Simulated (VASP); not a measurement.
Write the native input for VASP 6.6.1 that does the following.

```
Task                   : single point
Functional             : PBE
Dispersion             : D3(BJ)
Potentials or basis    : VASP PAW PBE potentials, release 64 (Se, W_sv)
Cutoff                 : 520 eV
k mesh                 : 9 × 9 × 1
Occupations            : gaussian, width 0.05 eV
Spin                   : no spin polarisation
Dipole correction      : yes
Further INCAR settings : ALGO = Normal; EDIFF = 1e-06; NBANDS = 35
```

The structure of WSe2 lies in POSCAR:

```
WSe2
1.0
    3.2854929709      0.0000000000      0.0000000000
   -1.6427464855      2.8453203767      0.0000000000
    0.0000000000      0.0000000000     24.2386466774
Se W
4 2
Direct
    0.3333333333      0.6666666667      0.1856539294
    0.3333333333      0.6666666667      0.3246601777
    0.4444444444      0.5555555556      0.4900984571
    0.4444444444      0.5555555556      0.6291047054
    0.6666666667      0.3333333333      0.2551570536
    0.1111111111      0.8888888889      0.5596015813
```

This cell differs from its parent crystal: layers slid over each other.

These files were run (other wordings do the same):

INCAR

```
SYSTEM = WSe2
ALGO = Normal
DIPOL = 0.5 0.5 0.407
EDIFF = 1E-6
ENCUT = 520
GGA = PE
IDIPOL = 3
ISIF = 2
ISMEAR = 0
IVDW = 12
LASPH = .TRUE.
LCHARG = .FALSE.
LDIPOL = .TRUE.
LREAL = .FALSE.
LWAVE = .FALSE.
NBANDS = 35
NELM = 60
PREC = Accurate
SIGMA = 0.05
```

KPOINTS

```
k-points
0
G
  9 9 1
  0 0 0
```

Potentials or basis: VASP PAW PBE potentials, release 64 (Se, W_sv).

The run is started by

```sh
$ cat potpaw_PBE.64/Se/POTCAR potpaw_PBE.64/W_sv/POTCAR > POTCAR
$ mpirun -np 1 vasp_std > vasp.out
```

It gave:

| Property | Result |
| --- | --- |
| Largest force | 0.117 eV/Å |
| Band gap on the k mesh | 1.60 eV (least direct gap 1.66 eV) |
| Dispersion energy per atom | -0.373 eV |

Caveat: the cell differs from its parent crystal (layers slid over each other); spin-orbit coupling is left out, which moves the levels of the heavy elements.

Wall time 5.3 min on 1 thread of Oxide Virtual Turin-like Processor (shared host), peak memory 0.38 GiB.
